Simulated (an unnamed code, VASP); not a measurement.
## Two plane-wave programs on MoS2

```
Mo S
1.0
     3.17096    0.00000    0.00000
    -1.58548    2.74613    0.00000
     0.00000    0.00000    6.81001
Mo S
1 2
Direct
  0.00000 0.00000 0.00000
  0.33333 0.66667 0.22853
  0.33333 0.66667 0.77147
```

Alike in both runs: task single point; functional HSE06; k mesh 6 × 6 × 4; no spin polarisation.

```csv
,VASP,unnamed code
version,VASP 6.6.1,unnamed code
potentials or method,"VASP PAW PBE potentials, release 64 (Mo_sv, S)","plane waves, PAW"
plane-wave cutoff (eV),400,420
occupations,"gaussian, width 0.01 eV",fixed
valence electrons in the cell,26,26
```

The unnamed code gave:

```
gap on the k mesh at the Fermi level (eV)                     : 1.76
pressure (GPa)                                                : -2.2
traceless stress, the component that is largest in VASP (GPa) : 0.67
rms of the force components (eV/Å)                            : 0.181
```

Q: Estimate VASP's values.

A: gap on the k mesh at the Fermi level (eV): 1.78; pressure (GPa): -2.6; traceless stress, the component that is largest in VASP (GPa): 0.58; rms of the force components (eV/Å): 0.193.

Atom by atom the forces differ by 0.012 eV/Å (rms over components). The unnamed code's warnings: stress exchange threshold loose, stress scf threshold loose.

How long it took:

|  | VASP | unnamed code |
| --- | --- | --- |
| wall time | not given | 18 s |
| run on | 1 core | 4 threads |
| processor | AMD EPYC 9R45 (Zen 5) | Intel Xeon 6975P-C (Granite Rapids) |
| launch command | `mpirun -np 1 vasp_std > vasp.out` | `dft run input.yaml --threads 4 --pin off --max-ram 4608MiB --backend cpu --events-out ev --progress --plain --runs-dir out` |

Each time is that of a single run on a host shared with other jobs, which can slow it. A run may also have computed things that aren't shown. The unnamed code was a development build. These times show the scale of the cost.
